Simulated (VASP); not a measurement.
Input of a VASP 6.6.1 run:

The input INCAR:

```
SYSTEM = Fe
PREC = Accurate
ENCUT = 520
EDIFF = 1E-7
ISMEAR = -1
SIGMA = 0.1
LREAL = .FALSE.
LASPH = .TRUE.
NELM = 100
ALGO = Normal
ISIF = 2
LWAVE = .FALSE.
LCHARG = .FALSE.
NBANDS = 15
```

KPOINTS

```
Automatic mesh
0
G
  11 11 11
  0 0 0
```

File POSCAR:

```
Fe
1.0
    0.0000000000      2.3780883197      2.3780883197
    2.3780883197      0.0000000000      2.3780883197
    2.3780883197      2.3780883197      0.0000000000
Fe
2
Direct
    0.1250000000      0.1250000000      0.1250000000
    0.8750000000      0.8750000000      0.8750000000
```

Potentials or basis: VASP PAW LDA potentials, release 64 (Fe).

Command:

```sh
$ cat potpaw_LDA.64/Fe/POTCAR > POTCAR
$ mpirun -np 1 vasp_std > vasp.out
```

Task: Predict the pressure.

Result: -2.1 GPa.

Task: Estimate the band gap on the k mesh.

Result: Zero (band 8 reaches 4.31 eV, above the bottom of band 9 at 3.57 eV).

Caveat: the run has no spin polarisation. Spin polarisation is off, so any magnetic state and its effect on volume and gap are missing.

Time and hardware: the LDA single point behind this (2 atoms in its input) needed 9.5 s of wall time on one MPI rank of Intel Xeon 6975P-C (Granite Rapids). The host was shared, so the time is rough.
